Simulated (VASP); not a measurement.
# Zr (P6_3/mmc) in VASP: further runs

Zr is run at these levels: PBEsol; tasks: single point.

All numbers are computed with VASP 6.6.1; they aren't measurements. Logs are shortened: lines on timing, memory, paths and dates and some standing lists are left out, and cuts for length are marked.

## (1) The cell of the first run

It takes space group P6_3/mmc (No. 194, hexagonal). The conventional cell has a = 3.232 Å, b = 3.232 Å, c = 5.147 Å, α = 90.00°, β = 90.00°, γ = 120.00°. Zr (site symmetry -6m2) has 12 Zr at 3.18 to 3.23 Å within 4.2 Å.

## (2) Single point, PBEsol

Input file INCAR:

```
PREC = Accurate
ENCUT = 500
EDIFF = 1E-6
ISMEAR = -1
SIGMA = 0.05
LREAL = F
LASPH = T
NELM = 120
ALGO = Normal
ISIF = 2
LWAVE = F
LCHARG = T
GGA = PS
LELF = T
LVHAR = T
NBANDS = 19
GGA_COMPAT = F
```

Input file KPOINTS:

```
regular mesh
0
Gamma
  12 12 7
```

Input file POSCAR:

```
Zr
1.0
    3.2320000000      0.0000000000      0.0000000000
   -1.6160000000      2.7989941050      0.0000000000
    0.0000000000      0.0000000000      5.1470000000
Zr
2
Direct
    0.3333333333      0.6666666667      0.2500000000
    0.6666666667      0.3333333333      0.7500000000
```

Potentials or basis: VASP PAW PBE potentials, release 64 (Zr_sv).

On the command line:

```sh
$ cat potpaw_PBE.64/Zr_sv/POTCAR > POTCAR
$ mpirun -np 1 vasp_std > vasp.out
```

OUTCAR:

```text
PREC = Accurate
   ENCUT = 500
   EDIFF = 1E-6
   ISMEAR = -1
   LREAL = F
   LASPH = T
   NELM = 120
   ISIF = 2
   GGA = PS

 ion  position               nearest neighbor table
   1  0.333  0.667  0.250-   2 3.18   2 3.18   2 3.18   2 3.18   2 3.18   2 3.18
   2  0.667  0.333  0.750-   1 3.18   1 3.18   1 3.18   1 3.18   1 3.18   1 3.18

  LATTYP: Found a hexagonal cell.
 ALAT       =     3.2320000000
 C/A-ratio  =     1.5925123762

  Lattice vectors:

 A1 = (   3.2320000000,   0.0000000000,   0.0000000000)
 A2 = (  -1.6160000000,   2.7989941050,   0.0000000000)
 A3 = (   0.0000000000,   0.0000000000,   5.1470000000)

Analysis of symmetry for initial positions (statically):
=====================================================================
 Subroutine PRICEL returns:
 Original cell was already a primitive cell.

 Routine SETGRP: Setting up the symmetry group for a
 hexagonal supercell.

 Subroutine GETGRP returns: Found 24 space group operations
 (whereof 12 operations were pure point group operations)
 out of a pool of 24 trial point group operations.

The static configuration has the point symmetry D_3d.
 The point group associated with its full space group is D_6h.

Analysis of symmetry for dynamics (positions and initial velocities):
=====================================================================
 Subroutine PRICEL returns:
 Original cell was already a primitive cell.

 Routine SETGRP: Setting up the symmetry group for a
 hexagonal supercell.

 Subroutine GETGRP returns: Found 24 space group operations
 (whereof 12 operations were pure point group operations)
 out of a pool of 24 trial point group operations.

The dynamic configuration has the point symmetry D_3d.
 The point group associated with its full space group is D_6h.

 Subroutine INISYM returns: Found 24 space group operations
 (whereof 12 operations are pure point group operations),
 and found     1 'primitive' translations

----------------------------------------------------------------------------------------

                                     Primitive cell

  volume of cell :      46.5616

  direct lattice vectors                    reciprocal lattice vectors
     3.232000000  0.000000000  0.000000000     0.309405941  0.178635603  0.000000000
    -1.616000000  2.798994105  0.000000000     0.000000000  0.357271206  0.000000000
     0.000000000  0.000000000  5.147000000     0.000000000  0.000000000  0.194287935

  length of vectors
     3.232000000  3.232000000  5.147000000     0.357271206  0.357271206  0.194287935

  position of ions in fractional coordinates (direct lattice)
     0.333333333  0.666666667  0.250000000
     0.666666667  0.333333333  0.750000000

  ion indices of the primitive-cell ions
   primitive index   ion index
                 1           1
                 2           2

----------------------------------------------------------------------------------------

 KPOINTS: regular mesh

Automatic generation of k-mesh.
 Grid dimensions read from file:
 generate k-points for:   12   12    7

 Generating k-lattice:

  Cartesian coordinates                     Fractional coordinates (reciprocal lattice)
     0.025783828  0.014886300  0.000000000     0.083333333 -0.000000000  0.000000000
     0.000000000  0.029772601  0.000000000     0.000000000  0.083333333  0.000000000
     0.000000000  0.000000000  0.027755419     0.000000000  0.000000000  0.142857143

  Length of vectors
     0.029772601  0.029772601  0.027755419

  Shift w.r.t. Gamma in fractional coordinates (k-lattice)
     0.000000000  0.000000000  0.000000000

 Subroutine IBZKPT returns following result:
 ===========================================

 Found     76 irreducible k-points:

 Following reciprocal coordinates:
            Coordinates               Weight
  0.000000  0.000000  0.000000      1.000000
  0.083333  0.000000  0.000000      6.000000
  0.166667  0.000000  0.000000      6.000000
  0.250000  0.000000  0.000000      6.000000
  0.333333  0.000000  0.000000      6.000000
  0.416667  0.000000  0.000000      6.000000
[... 16 lines left out ...]
  0.250000  0.000000  0.142857     12.000000
  0.333333  0.000000  0.142857     12.000000
 [... further k-points ...]
   k-points           NKPTS =     76   k-points in BZ     NKDIM =     76   number of bands    NBANDS=     19
   number of dos      NEDOS =    301   number of ions     NIONS =      2
   total plane-waves  NPLWV =  23040
   dimension x,y,z NGX =    24 NGY =   24 NGZ =   40
   dimension x,y,z NGXF=    48 NGYF=   48 NGZF=   80
   ions per type =               2
   NGX,Y,Z   is equivalent  to a cutoff of  12.34, 12.34, 12.92 a.u.
   NGXF,Y,Z  is equivalent  to a cutoff of  24.69, 24.69, 25.84 a.u.
 SYSTEM =  unknown system
   PREC   = accura    normal or accurate (medium, high low for compatibility)
   ISTART =      0    job   : 0-new  1-cont  2-samecut
   ICHARG =      2    charge: 1-file 2-atom 10-const
   ISPIN  =      1    spin polarized calculation?
   LNONCOLLINEAR =      F non collinear calculations
   LSORBIT =      F    spin-orbit coupling
   LASPH  =      T    aspherical Exc in radial PAW
   ENCUT  =  500.0 eV  36.75 Ry    6.06 a.u.   5.89  5.89  9.38*2*pi/ulx,y,z
   NELM   =    120;   NELMIN=  2; NELMDL= -5     # of ELM steps
   EDIFF  = 0.1E-05   stopping-criterion for ELM
   LREAL  =      F    real-space projection
   EDIFFG = 0.1E-04   stopping-criterion for IOM
   NSW    =      0    number of steps for IOM
   IBRION =     -1    ionic relax: 0-MD 1-quasi-New 2-CG
   NFREE  =      0    steps in history (QN), initial steepest desc. (CG)
   ISIF   =      2    stress and relaxation
   ISYM   =      2    0-nonsym 1-usesym 2-fastsym
   POTIM  = 0.5000    time-step for ionic-motion
   TEBEG  =    0.0;   TEEND  =   0.0 temperature during run
   PSTRESS=    0.0 pullay stress
   NELECT =      24.0000    total number of electrons
   NUPDOWN=      -1.0000    fix difference up-down
   EMIN   =  10.00;   EMAX   =-10.00  energy-range for DOS
   EFERMI =   0.00;   METHOD = LEGACY
   ISMEAR =    -1;   SIGMA  =   0.05  broadening in eV -4-tet -1-fermi 0-gaus
   EFERMI_NEDOS =   21; number of points for ismear=-14 and -15
   IALGO  =     38    algorithm
   IMIX   =      4    mixing-type and parameters
     AMIX     =   0.40;   BMIX     =  1.00
     AMIX_MAG =   1.60;   BMIX_MAG =  1.00
  volume/ion in A,a.u.               =      23.28       157.11
  Fermi-wavevector in a.u.,A,eV,Ry     =   1.312611  2.480475 23.442130  1.722948
  Thomas-Fermi vector in A             =   2.442991
   LORBIT       =      0    0 simple, 1 ext, 2 COOP (PROOUT), +10 PAW based schemes
   GGA     = PS    functional components
   LHFCALC =     F    Hartree Fock is set to
   AEXX    =    0.0000 exact exchange contribution
   IVDW    =     0    specifies the selected vdW correction
   LEPSILON=     F    determine dielectric tensor
   LRPA    =     F    only Hartree local field effects (RPA)
 non-spin polarized calculation
  energy-cutoff  :      500.00
  volume of cell :       46.56
 maximum number of plane-waves:      1200
 NGX is ok and might be reduce to    24

 number of electron      24.0000000 magnetization

 Free energy of the ion-electron system (eV)
  ---------------------------------------------------
  ext. energy  EPLUGINS =         0.00000000
  ---------------------------------------------------
  free energy    TOTEN  =       -18.15157026 eV

  energy without entropy =      -18.13227643  energy(sigma->0) =      -18.14192334

 E-fermi :   8.8676     XC(G=0): -11.2024

 val. band max:        8.8639706662   @ k =   0.0833   0.0833   0.1429
 cond. band min:       8.8753734328   @ k =   0.0000   0.0000   0.4286
 fundamental gap:      0.0114027666
 Fermi energy:         8.8675750456

 k-point     1 :       0.0000    0.0000    0.0000
  band No.  band energies     occupation
      1     -39.8720      2.00000
      2     -39.7158      2.00000
      3     -18.4256      2.00000
      4     -17.5478      2.00000
      5     -17.5478      2.00000
      6     -17.4076      2.00000
[... 11 lines left out ...]
     18      10.9928      0.00000
     19      13.3080      0.00000

 k-point     2 :       0.0833    0.0000    0.0000
  band No.  band energies     occupation
      1     -39.8640      2.00000
      2     -39.7125      2.00000
      3     -18.4042      2.00000
      4     -17.5950      2.00000
      5     -17.5633      2.00000
      6     -17.4537      2.00000
[... 11 lines left out ...]
     18      10.8246      0.00000
     19      13.4330      0.00000

 k-point     3 :       0.1667    0.0000    0.0000
  band No.  band energies     occupation
      1     -39.8418      2.00000
      2     -39.7039      2.00000
      3     -18.3429      2.00000
      4     -17.7241      2.00000
      5     -17.6043      2.00000
      6     -17.5842      2.00000
[... 11 lines left out ...]
     18      11.0785      0.00000
     19      13.6896      0.00000

 k-point     4 :       0.2500    0.0000    0.0000
  band No.  band energies     occupation
      1     -39.8101      2.00000
      2     -39.6935      2.00000
      3     -18.2501      2.00000
      4     -17.9001      2.00000
      5     -17.7548      2.00000
      6     -17.6576      2.00000
[... 11 lines left out ...]
     18      11.8430      0.00000
     19      13.9235      0.00000

 k-point     5 :       0.3333    0.0000    0.0000
  band No.  band energies     occupation
      1     -39.7756      2.00000
      2     -39.6855      2.00000
      3     -18.1403      2.00000
      4     -18.0750      2.00000
      5     -17.9175      2.00000
      6     -17.7088      2.00000
[... 11 lines left out ...]
     18      12.7720      0.00000
     19      14.0785      0.00000
[... 334 lines left out ...]
      2     -39.7201      2.00000
      3     -18.3597      2.00000
      4     -17.5867      2.00000
      5     -17.5558      2.00000
      6     -17.5006      2.00000
[... 11 lines left out ...]
     18      11.1539      0.00000
     19      13.4576      0.00000

 k-point    22 :       0.1667    0.0000    0.1429
  band No.  band energies     occupation
      1     -39.8351      2.00000
      2     -39.7109      2.00000
      3     -18.3074      2.00000
      4     -17.7118      2.00000
      5     -17.6232      2.00000
      6     -17.5957      2.00000
[... 11 lines left out ...]
     18      11.1796      0.00000
     19      13.6595      0.00000

 k-point    23 :       0.2500    0.0000    0.1429
  band No.  band energies     occupation
      1     -39.8044      2.00000
      2     -39.6993      2.00000
      3     -18.2360      2.00000
      4     -17.8764      2.00000
      5     -17.7875      2.00000
      6     -17.6478      2.00000
[... 11 lines left out ...]
     18      11.7642      0.00000
     19      13.8356      0.00000

 k-point    24 :       0.3333    0.0000    0.1429
  band No.  band energies     occupation
      1     -39.7712      2.00000
      2     -39.6900      2.00000
      3     -18.1954      2.00000
      4     -18.0061      2.00000
      5     -17.9339      2.00000
      6     -17.6979      2.00000
[... 11 lines left out ...]
     18      12.6233      0.00000
     19      13.9589      0.00000

 [... further k-points ...]

------------------------ aborting loop because EDIFF is reached ----------------------------------------

  FORCE on cell =-STRESS in cart. coord.  units (eV):
  Direction    XX          YY          ZZ          XY          YZ          ZX
  --------------------------------------------------------------------------------------
  -------------------------------------------------------------------------------------
  Total       -0.9800526     -0.9800526     -0.8191456      0.0000000      0.0000000      0.0000000
  in kB      -33.7234874    -33.7234874    -28.1866980      0.0000000      0.0000000      0.0000000
  external PRESSURE =     -31.8778909 kB  Pullay stress =       0.0000000 kB

 VOLUME and BASIS-vectors are now :
 -----------------------------------------------------------------------------
  energy-cutoff  :      500.00
  volume of cell :       46.56
      direct lattice vectors                 reciprocal lattice vectors
     3.232000000  0.000000000  0.000000000     0.309405941  0.178635603  0.000000000
    -1.616000000  2.798994105  0.000000000     0.000000000  0.357271206  0.000000000
     0.000000000  0.000000000  5.147000000     0.000000000  0.000000000  0.194287935

 POSITION                                       TOTAL-FORCE (eV/Angst)
 -----------------------------------------------------------------------------------
     -0.00000      1.86600      1.28675        -0.000000      0.000000      0.000000
      1.61600      0.93300      3.86025         0.000000     -0.000000      0.000000
 -----------------------------------------------------------------------------------
    total drift:                               -0.000000      0.000000     -0.000000

  FREE ENERGIE OF THE ION-ELECTRON SYSTEM (eV)
  ---------------------------------------------------
  free  energy   TOTEN  =       -18.1515702592 eV

  energy  without entropy=      -18.1322764275  energy(sigma->0) =      -18.14192334
```

Run time: 72 s. Hardware: 1 thread of Intel Xeon (Emerald Rapids), shared host; peak memory 0.19 GiB.

What came out:

* Free energy: -18.1516 eV
* Pressure: -3.2 GPa
* Band gap on the k mesh: zero (bands 12 and 13 overlap by 1.10 eV)

Levels at points of the mesh, in eV from the Fermi level:
```csv
k point,band 8,band 9,band 10,band 11,band 12,band 13,band 14,band 15,band 16,band 17
"(0.00, 0.00, 0.00)",-26.27,-5.68,-3.05,0.85,0.85,1.01,1.18,1.55,1.55,2.13
"(0.50, 0.00, 0.00)",-26.38,-2.58,-2.52,-2.15,-0.21,0.52,0.78,1.46,4.91,5.31
```

Caveat: the cell stands under tension; the PAW data sets were made with another functional, which shifts forces and pressure a little.

## (3) Single point, PBEsol

This run uses another cell than the first one, of 23.75 Å³/atom.

Input file INCAR:

```
SYSTEM = Zr
ALGO = Normal
EDIFF = 1E-6
ENCUT = 500
GGA = PS
GGA_COMPAT = .False.
ISIF = 2
ISMEAR = -1
LASPH = .True.
LCHARG = .False.
LREAL = .False.
LWAVE = .False.
NBANDS = 19
NELM = 120
PREC = Accurate
SIGMA = 0.05
```

Input file KPOINTS:

```
k-points
0
Gamma
  12 12 7
  0 0 0
```

Input file POSCAR:

```
Zr
1.0
    3.2534045973      0.0000000000      0.0000000000
   -1.6267022986      2.8175310300      0.0000000000
    0.0000000000      0.0000000000      5.1810870861
Zr
2
Direct
    0.3333333333      0.6666666667      0.2500000000
    0.6666666667      0.3333333333      0.7500000000
```

Potentials or basis: VASP PAW PBE potentials, release 64 (Zr_sv).

On the command line:

```sh
$ cat potpaw_PBE.64/Zr_sv/POTCAR > POTCAR
$ mpirun -np 1 vasp_std > vasp.out
```

It took 36 s on 1 thread of Intel Xeon 8481C, shared host; peak memory 0.19 GiB.

The run converged. Its results:

```
Free energy            : -18.1283 eV
Pressure               : -4.9 GPa
Band gap on the k mesh : zero (bands 12 and 13 overlap by 1.09 eV)
```

Stress tensor (GPa, compression positive):
```
-5.00  0.00  0.00
 0.00 -5.00  0.00
 0.00  0.00 -4.59
```

Levels at points of the mesh, in eV from the Fermi level:
| k point | band 9 | band 10 | band 11 | band 12 | band 13 | band 14 | band 15 | band 16 |
| --- | --- | --- | --- | --- | --- | --- | --- | --- |
| (0.00, 0.00, 0.00) | -5.64 | -2.99 | 0.85 | 0.85 | 1.00 | 1.11 | 1.53 | 1.53 |
| (0.50, 0.00, 0.00) | -2.50 | -2.50 | -2.09 | -0.25 | 0.52 | 0.75 | 1.42 | 4.79 |

Caveat: the cell stands under tension; the PAW data sets were made with another functional, which shifts forces and pressure a little.
